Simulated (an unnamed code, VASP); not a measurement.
## One calculation of InAs, two programs

INCAR

```
PREC     = Accurate       # precision mode
ENCUT    = 400            # plane-wave cutoff, eV
EDIFF    = 1E-6           # SCF threshold, eV
ISMEAR   = 0              # smearing method
SIGMA    = 0.01           # smearing width, eV
LREAL    = False          # projectors in reciprocal space
LASPH    = True           # aspherical terms in the spheres
NELM     = 120            # most SCF steps
ALGO     = Normal         # electronic algorithm
ISIF     = 2              # what is computed and relaxed
LWAVE    = False          # write WAVECAR
LCHARG   = True           # write CHGCAR
LDIPOL   = True         
IDIPOL   = 3            
DIPOL    = 0.5 0.5 0.500
GGA      = PE             # functional
IVDW     = 12             # dispersion correction
LELF     = True           # ELF
LVHAR    = True         
LVACPOTAV= True         
NBANDS   = 16             # bands
GGA_COMPAT= False        
NELMDL   = -8
```

File KPOINTS:

```
regular mesh
0
Gamma
  9 9 1
```

POSCAR

```
InAs
1.0
    4.2860000000      0.0000000000      0.0000000000
   -2.1430000000      3.7117848806      0.0000000000
    0.0000000000      0.0000000000     28.0000000000
In As
1 1
Direct
    0.3333333333      0.6666666667      0.5153750000
    0.6666666667      0.3333333333      0.4846250000
```

Input for the unnamed code:

```yaml
crystal:
  lattice:
    - [4.286, 0.0, 0.0]
    - [-2.143, 3.7117848806, 0.0]
    - [0.0, 0.0, 28.0]
  atoms:
    - { symbol: In, position: [0.3333333333, 0.6666666667, 0.515375] }
    - { symbol: As, position: [0.6666666667, 0.3333333333, 0.484625] }
  periodic: [true, true, false]
basis:
  ecutwfc: 420
kpoints:
  mp_grid: { grid: [9, 9, 1] }
hamiltonian:
  xc: pbe
  pseudopotentials: { kind: paw, paw: { folder: soft_1 } }
  dispersion: d3bj
scf:
  occupations: { method: gaussian, width: 0.01 }
output:
  forces: true
  stress: true
  eigenvalues: true
```

Alike in both runs: task single point; functional PBE; dispersion D3(BJ); k mesh 9 × 9 × 1; occupations gaussian, width 0.01 eV; no spin polarisation.

```csv
,VASP,unnamed code
version,VASP 6.6.1,unnamed code
potentials or method,"VASP PAW PBE potentials, release 64 (In_d, As), cutoff 400 eV","scalar-relativistic, plane waves, PAW"
valence electrons in the cell,18,28
```

```tsv
	VASP	unnamed code	unnamed code less VASP
gap on the k mesh at the Fermi level (eV)	1.01	1.02	+0.006
least direct gap on the mesh (eV)	1.01	1.02	+0.006
rms of the force components (eV/Å)	0.280	0.282	+0.0023
```

Atom by atom the forces differ by 0.002 eV/Å (rms over components). VASP's potentials hold 18 valence electrons a cell and the unnamed code's 28, so a difference there can come from the potentials and not from the codes.

Cost of the runs:

- unnamed code: 8.7 s of wall time on 1 thread of an Intel Xeon Platinum 8488C (Sapphire Rapids), started by `dft run input.yaml --threads 1 --pin off --max-ram 3072MiB --backend cpu --events-out ev --progress --plain --runs-dir out`.

Each run was timed once on a host shared with other jobs, which can slow it. A run may also have computed things that aren't shown. The unnamed code was a development build.
